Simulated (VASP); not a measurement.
A run of VASP 6.6.1 is set up as follows.

INCAR

```
PREC = Accurate ; ENCUT = 400
EDIFF = 1E-6 ; ISMEAR = 0
SIGMA = 0.02 ; LREAL = False
LASPH = True ; NELM = 120
ALGO = Normal ; ISIF = 2
LWAVE = False ; LCHARG = False
LDIPOL = True ; IDIPOL = 3
DIPOL = 0.5 0.5 0.500 ; GGA = PE
IVDW = 12 ; NBANDS = 16
GGA_COMPAT = False ; NELMDL = -8
```

Contents of KPOINTS:

```
regular mesh
0
Gamma
  9 9 1
```

The input POSCAR:

```
InP
1.0
    4.2780000000      0.0000000000      0.0000000000
   -2.1390000000      3.7048566774      0.0000000000
    0.0000000000      0.0000000000     28.0000000000
In P
1 1
Direct
    0.3333333333      0.6666666667      0.5000000000
    0.6666666667      0.3333333333      0.5000000000
```

Potentials or basis: VASP PAW PBE potentials, release 64 (In_d, P).

The run is started by

```console
$ cat potpaw_PBE.64/In_d/POTCAR potpaw_PBE.64/P/POTCAR > POTCAR
$ mpirun -np 1 vasp_std > vasp.out
```

(1) Estimate the dispersion energy per atom.

(2) Predict the band gap on the k mesh.

Results:

(1) -0.125 eV.

(2) 0.26 eV (least direct gap 0.90 eV).

Caveat: semilocal functionals underestimate gaps, and a narrow one can read as zero; spin-orbit coupling is left out, which moves the levels of the heavy elements.

Run time: the PBE+D3(BJ) single point behind this (2 atoms in its input) took 98 s on one MPI rank of Intel Xeon 8481C. The host was shared with other jobs.
